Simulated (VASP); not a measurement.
# AlSb2Br2 (P-3m1) in VASP: notebook

AlSb2Br2 is run at these levels: PBE; tasks: single point, relaxation of cell and atoms.

Everything below comes from runs of VASP 6.6.1. Logs are shortened: lines on timing, memory, paths and dates and some standing lists are left out, and cuts for length are marked.

### 1 The cell of the first run

The structure is trigonal, space group P-3m1 (No. 164). Conventional cell: a = 4.739 Å, b = 4.739 Å, c = 7.435 Å, α = 90.00°, β = 90.00°, γ = 120.00°. Al (site symmetry -3m) has 6 Br at 3.35 Å and 6 Sb at 3.80 Å within 4.4 Å. Sb (site symmetry 3m) has 4 Br at 2.83 to 2.86 Å and 3 Sb at 3.48 Å and 3 Al at 3.80 Å within 3.9 Å. Within 3.7 Å of Br (site symmetry 3m) lie 4 Sb at 2.83 to 2.86 Å and 3 Al at 3.35 Å.

### 2 Single point, PBE

Input file INCAR:

```
ALGO = Normal ; EDIFF = 1E-7
ENCUT = 520 ; GGA = PE
ISIF = 2 ; ISMEAR = 0
LASPH = T ; LCHARG = F
LREAL = F ; LWAVE = F
NBANDS = 22 ; NELM = 60
PREC = Accurate ; SIGMA = 0.1
```

Input file KPOINTS:

```
k-points
0
Gamma
  6 6 4
```

Input file POSCAR:

```
AlSb2Br2
1.0
    4.7392140858      0.0000000000      0.0000000000
   -2.3696070430      4.1042797923      0.0000000000
    0.0000000000      0.0000000000      7.4347453761
Al Sb Br
1 2 2
Direct
    0.0000000000      0.0000000000      0.0000000000
    0.3333333333      0.6666666667      0.6444000000
    0.6666666667      0.3333333333      0.3556000000
    0.3333333333      0.6666666667      0.2599000000
    0.6666666667      0.3333333333      0.7401000000
```

Potentials or basis: VASP PAW PBE potentials, release 64 (Al, Sb, Br).

Started as:

```bash
$ cat potpaw_PBE.64/Al/POTCAR potpaw_PBE.64/Sb/POTCAR potpaw_PBE.64/Br/POTCAR > POTCAR
$ mpirun -np 1 vasp_std > vasp.out
```

OUTCAR:

```text
EDIFF = 1E-7
   ENCUT = 520
   GGA = PE
   ISIF = 2
   ISMEAR = 0
   LASPH = T
   LREAL = F
   NELM = 60
   PREC = Accurate

 ion  position               nearest neighbor table
   1  0.000  0.000  0.000-
   2  0.333  0.667  0.644-   5 2.83   5 2.83   5 2.83   4 2.86   3 3.48   3 3.48   3 3.48
   3  0.667  0.333  0.356-   4 2.83   4 2.83   4 2.83   5 2.86   2 3.48   2 3.48   2 3.48
   4  0.333  0.667  0.260-   3 2.83   3 2.83   3 2.83   2 2.86
   5  0.667  0.333  0.740-   2 2.83   2 2.83   2 2.83   3 2.86

  LATTYP: Found a hexagonal cell.
 ALAT       =     4.7392140858
 C/A-ratio  =     1.5687717924

  Lattice vectors:

 A1 = (   4.7392140858,   0.0000000000,   0.0000000000)
 A2 = (  -2.3696070430,   4.1042797923,   0.0000000000)
 A3 = (   0.0000000000,   0.0000000000,   7.4347453761)

Analysis of symmetry for initial positions (statically):
=====================================================================
 Subroutine PRICEL returns:
 Original cell was already a primitive cell.

 Routine SETGRP: Setting up the symmetry group for a
 hexagonal supercell.

 Subroutine GETGRP returns: Found 12 space group operations
 (whereof 12 operations were pure point group operations)
 out of a pool of 24 trial point group operations.

The static configuration has the point symmetry D_3d.

Analysis of symmetry for dynamics (positions and initial velocities):
=====================================================================
 Subroutine PRICEL returns:
 Original cell was already a primitive cell.

 Routine SETGRP: Setting up the symmetry group for a
 hexagonal supercell.

 Subroutine GETGRP returns: Found 12 space group operations
 (whereof 12 operations were pure point group operations)
 out of a pool of 24 trial point group operations.

The dynamic configuration has the point symmetry D_3d.

 Subroutine INISYM returns: Found 12 space group operations
 (whereof 12 operations are pure point group operations),
 and found     1 'primitive' translations

----------------------------------------------------------------------------------------

[... 91 lines left out ...]
   ISPIN  =      1    spin polarized calculation?
   LNONCOLLINEAR =      F non collinear calculations
   LSORBIT =      F    spin-orbit coupling
   LASPH  =      T    aspherical Exc in radial PAW
   ENCUT  =  520.0 eV  38.22 Ry    6.18 a.u.   8.81  8.81 13.82*2*pi/ulx,y,z
   NELM   =     60;   NELMIN=  2; NELMDL= -5     # of ELM steps
   EDIFF  = 0.1E-06   stopping-criterion for ELM
   LREAL  =      F    real-space projection
   EDIFFG = 0.1E-05   stopping-criterion for IOM
   NSW    =      0    number of steps for IOM
   IBRION =     -1    ionic relax: 0-MD 1-quasi-New 2-CG
   NFREE  =      0    steps in history (QN), initial steepest desc. (CG)
   ISIF   =      2    stress and relaxation
   ISYM   =      2    0-nonsym 1-usesym 2-fastsym
   POTIM  = 0.5000    time-step for ionic-motion
   TEBEG  =    0.0;   TEEND  =   0.0 temperature during run
   PSTRESS=    0.0 pullay stress
   NELECT =      27.0000    total number of electrons
   NUPDOWN=      -1.0000    fix difference up-down
   EMIN   =  10.00;   EMAX   =-10.00  energy-range for DOS
   EFERMI =   0.00;   METHOD = LEGACY
   ISMEAR =     0;   SIGMA  =   0.10  broadening in eV -4-tet -1-fermi 0-gaus
   EFERMI_NEDOS =   21; number of points for ismear=-14 and -15
   IALGO  =     38    algorithm
   IMIX   =      4    mixing-type and parameters
     AMIX     =   0.40;   BMIX     =  1.00
     AMIX_MAG =   1.60;   BMIX_MAG =  1.00
  volume/ion in A,a.u.               =      28.92       195.18
  Fermi-wavevector in a.u.,A,eV,Ry     =   0.935678  1.768175 11.911803  0.875493
  Thomas-Fermi vector in A             =   2.062610
   LORBIT       =      0    0 simple, 1 ext, 2 COOP (PROOUT), +10 PAW based schemes
   GGA     = PE    functional components
   LHFCALC =     F    Hartree Fock is set to
   AEXX    =    0.0000 exact exchange contribution
   IVDW    =     0    specifies the selected vdW correction
   LEPSILON=     F    determine dielectric tensor
   LRPA    =     F    only Hartree local field effects (RPA)
 non-spin polarized calculation
 Gauss-broadening in eV      SIGMA  =   0.10
  energy-cutoff  :      520.00
  volume of cell :      144.61
 maximum number of plane-waves:      3916
 NGX is ok and might be reduce to    36

 number of electron      27.0000002 magnetization

 Free energy of the ion-electron system (eV)
  ---------------------------------------------------
  ext. energy  EPLUGINS =         0.00000000
  ---------------------------------------------------
  free energy    TOTEN  =       -10.71101389 eV

  energy without entropy =      -10.67968433  energy(sigma->0) =      -10.69534911

 E-fermi :   5.3157     XC(G=0):  -9.0266

 val. band max:        5.3059538023   @ k =   0.0000   0.1667   0.2500
 cond. band min:       5.3200099742   @ k =   0.3333   0.0000   0.5000
 fundamental gap:      0.0140561719
 Fermi energy:         5.3156856317

 k-point     1 :       0.0000    0.0000    0.0000
  band No.  band energies     occupation
      1     -12.0116      2.00000
      2     -11.6179      2.00000
      3      -4.4933      2.00000
      4      -2.9390      2.00000
      5      -1.0186      2.00000
      6      -0.4542      2.00000
[... 589 lines left out ...]
     21      10.7045      0.00000
     22      10.8984      0.00000

------------------------ aborting loop because EDIFF is reached ----------------------------------------

  FORCE on cell =-STRESS in cart. coord.  units (eV):
  Direction    XX          YY          ZZ          XY          YZ          ZX
  --------------------------------------------------------------------------------------
  -------------------------------------------------------------------------------------
  Total        7.2123617      7.2123617      7.2450198     -0.0000000      0.0000000      0.0000000
  in kB       79.9058720     79.9058720     80.2676913     -0.0000000      0.0000000      0.0000000
  external PRESSURE =      80.0264784 kB  Pullay stress =       0.0000000 kB

 VOLUME and BASIS-vectors are now :
 -----------------------------------------------------------------------------
  energy-cutoff  :      520.00
  volume of cell :      144.61
      direct lattice vectors                 reciprocal lattice vectors
     4.739214086  0.000000000  0.000000000     0.211005450  0.121824053  0.000000000
    -2.369607043  4.104279792  0.000000000     0.000000000  0.243648107  0.000000000
     0.000000000  0.000000000  7.434745376     0.000000000  0.000000000  0.134503598

 POSITION                                       TOTAL-FORCE (eV/Angst)
 -----------------------------------------------------------------------------------
      0.00000      0.00000      0.00000         0.000000      0.000000      0.000000
     -0.00000      2.73619      4.79095         0.000000      0.000000      0.942501
      2.36961      1.36809      2.64380        -0.000000     -0.000000     -0.942501
     -0.00000      2.73619      1.93229        -0.000000      0.000000     -2.588086
      2.36961      1.36809      5.50246         0.000000     -0.000000      2.588086
 -----------------------------------------------------------------------------------
    total drift:                                0.000000      0.000000      0.000000

  FREE ENERGIE OF THE ION-ELECTRON SYSTEM (eV)
  ---------------------------------------------------
  free  energy   TOTEN  =       -10.7110138900 eV

  energy  without entropy=      -10.6796843330  energy(sigma->0) =      -10.69534911
```

stdout:

```text
POSCAR found type information on POSCAR AlSbBr
 POSCAR found :  3 types and       5 ions
 scaLAPACK will be used
 LDA part: xc-table for (Slater+PW92), standard interpolation
 POSCAR, INCAR and KPOINTS ok, starting setup
 FFT: planning ... GRIDC
 FFT: planning ... GRID_SOFT
 FFT: planning ... GRID
 WAVECAR not read
 entering main loop
```

It took 76 s on 1 thread of Oxide Virtual Turin-like, shared host; peak memory 0.24 GiB.

Results:

- Free energy: -10.7110 eV
- Pressure: 8.0 GPa
- Largest force: 2.588 eV/Å
- Band gap on the k mesh: zero (an odd number of electrons rules out a gap without spin polarisation)

Forces in eV/Å, atoms in the order of the input:
```
Al   0.000  0.000  0.000
Sb   0.000  0.000  0.943
Sb   0.000  0.000 -0.943
Br   0.000  0.000 -2.588
Br   0.000  0.000  2.588
```

Levels at points of the mesh, in eV from the Fermi level:
```tsv
k point	band 10	band 11	band 12	band 13	band 14	band 15	band 16	band 17
(0.00, 0.00, 0.00)	-4.72	-2.04	-0.57	-0.57	-0.36	-0.36	0.10	0.17
(0.50, 0.00, 0.00)	-3.55	-2.39	-1.07	0.06	0.21	0.64	1.56	1.57
(0.00, 0.00, 0.50)	-4.91	-3.02	-0.74	-0.74	-0.29	-0.29	-0.23	1.74
(0.50, 0.00, 0.50)	-4.28	-2.19	-1.69	-0.52	0.57	0.92	1.12	2.02
```

Caveat: the cell stands under pressure; spin-orbit coupling is left out, which moves the levels of the heavy elements; an odd number of electrons without spin polarisation forces a metal; a magnetic or distorted state may lie lower.

### 3 Single point, PBE

This run uses another cell than the first one, of 36.64 Å³/atom.

Input file INCAR:

```
SYSTEM = AlSb2Br2
PREC     = Accurate       ! precision mode
ENCUT    = 520            ! plane-wave cutoff, eV
EDIFF    = 1E-6           ! SCF threshold, eV
ISMEAR   = 0              ! smearing method
SIGMA    = 0.1            ! smearing width, eV
LREAL    = .FALSE.        ! projectors in reciprocal space
LASPH    = .TRUE.         ! aspherical terms in the spheres
NELM     = 100            ! most SCF steps
ALGO     = Normal         ! electronic algorithm
ISIF     = 2              ! what is computed and relaxed
LWAVE    = .FALSE.        ! write WAVECAR
LCHARG   = .FALSE.        ! write CHGCAR
GGA      = PE             ! functional
NBANDS   = 22             ! bands
```

Input file KPOINTS:

```
Automatic mesh
0
G
  6 6 4
  0 0 0
```

Input file POSCAR:

```
AlSb2Br2
1.0
    4.0918305544      0.0000000000      0.0000000000
   -2.0459152772      3.5436292081      0.0000000000
    0.0000000000      0.0000000000     12.6356164510
Al Sb Br
1 2 2
Direct
    0.0000000000      0.0000000000      0.0000000000
    0.3333333333      0.6666666667      0.5649619601
    0.6666666667      0.3333333333      0.4350380399
    0.3333333333      0.6666666667      0.1139588943
    0.6666666667      0.3333333333      0.8860411057
```

Potentials or basis: VASP PAW PBE potentials, release 64 (Al, Sb, Br).

Started as:

```bash
$ cat potpaw_PBE.64/Al/POTCAR potpaw_PBE.64/Sb/POTCAR potpaw_PBE.64/Br/POTCAR > POTCAR
$ mpirun -np 1 vasp_std > vasp.out
```

Run time: 2.1 min. Hardware: 1 thread of Oxide Virtual Turin-like, shared host; peak memory 0.29 GiB.

The run converged. Its results:

```
Free energy            : -16.8086 eV
Pressure               : 0.1 GPa
Largest force          : 0.093 eV/Å
Band gap on the k mesh : zero (an odd number of electrons rules out a gap without spin polarisation)
```

Forces in eV/Å, atoms in the order of the input:
```
Al   0.000  0.000  0.000
Sb   0.000  0.000  0.093
Sb   0.000  0.000 -0.093
Br   0.000  0.000 -0.006
Br   0.000  0.000  0.006
```

Stress tensor (GPa, compression positive):
```
0.03 0.00 0.00
0.00 0.03 0.00
0.00 0.00 0.20
```

Levels at points of the mesh, in eV from the Fermi level:
```tsv
k point	band 11	band 12	band 13	band 14	band 15	band 16	band 17	band 18
(0.00, 0.00, 0.00)	-1.37	-0.41	-0.41	-0.41	1.15	1.39	2.39	2.39
(0.50, 0.00, 0.00)	-3.35	-2.00	-1.93	-0.43	1.20	1.80	2.71	3.14
(0.00, 0.00, 0.50)	-0.95	-0.83	-0.41	-0.41	1.28	1.31	2.39	2.39
(0.50, 0.00, 0.50)	-3.39	-2.00	-1.95	-0.40	1.18	2.01	2.43	3.12
```

Caveat: spin-orbit coupling is left out, which moves the levels of the heavy elements; this functional lacks dispersion, which binds layers or chains, so the pressure and a relaxed spacing across them are unreliable; an odd number of electrons without spin polarisation forces a metal; a magnetic or distorted state may lie lower.

### 4 Single point, PBE

This run uses another cell than the first one, of 38.11 Å³/atom.

Input file INCAR:

```
ALGO = Fast
EDIFF = 1E-6
ENCUT = 520
GGA = PE
ISIF = 2
ISMEAR = 0
LASPH = True
LCHARG = True
LELF = True
LREAL = False
LVHAR = True
LWAVE = False
NBANDS = 22
NELM = 60
PREC = Accurate
SIGMA = 0.1
```

Input file KPOINTS:

```
k-points
0
Gamma
  12 12 4
```

Input file POSCAR:

```
AlSb2Br2
1.0
    4.0712274877      0.0000000000      0.0000000000
   -2.0356137438      3.5257864289      0.0000000000
    0.0000000000      0.0000000000     13.2736450188
Al Sb Br
1 2 2
Direct
    0.0000000000      0.0000000000      0.0000000000
    0.3333333333      0.6666666667      0.5622651094
    0.6666666667      0.3333333333      0.4377348906
    0.3333333333      0.6666666667      0.1096792956
    0.6666666667      0.3333333333      0.8903207044
```

Started as:

```bash
$ cat potpaw_PBE.64/Al/POTCAR potpaw_PBE.64/Sb/POTCAR potpaw_PBE.64/Br/POTCAR > POTCAR
$ mpirun -np 1 vasp_std > vasp.out
```

Run time: 4.7 min. Hardware: 1 thread of Oxide Virtual Turin-like, shared host; peak memory 0.45 GiB.

It converged, with:

```
Free energy            : -16.8355 eV
Pressure               : 0.1 GPa
Largest force          : 0.086 eV/Å
Band gap on the k mesh : zero (an odd number of electrons rules out a gap without spin polarisation)
```

Forces in eV/Å, atoms in the order of the input:
```
Al   0.000  0.000  0.000
Sb   0.000  0.000  0.086
Sb   0.000  0.000 -0.086
Br   0.000  0.000  0.001
Br   0.000  0.000 -0.001
```

Stress tensor (GPa, compression positive):
```
0.02 0.00 0.00
0.00 0.02 0.00
0.00 0.00 0.11
```

Levels at points of the mesh, in eV from the Fermi level:
```tsv
k point	band 12	band 13	band 14	band 15	band 16	band 17
(0.00, 0.00, 0.00)	-0.51	-0.38	-0.38	1.20	1.41	2.41
(0.50, 0.00, 0.00)	-2.00	-1.99	-0.41	1.19	1.81	2.62
(0.00, 0.00, 0.50)	-0.77	-0.38	-0.38	1.32	1.33	2.41
(0.50, 0.00, 0.50)	-2.00	-1.99	-0.40	1.18	1.93	2.44
```

Caveat: spin-orbit coupling is left out, which moves the levels of the heavy elements; this functional lacks dispersion, which binds layers or chains, so the pressure and a relaxed spacing across them are unreliable; an odd number of electrons without spin polarisation forces a metal; a magnetic or distorted state may lie lower.

(Continued in part 2 of 2.)

The gap in the log of VASP goes by the Fermi energy; the results here count the filled bands.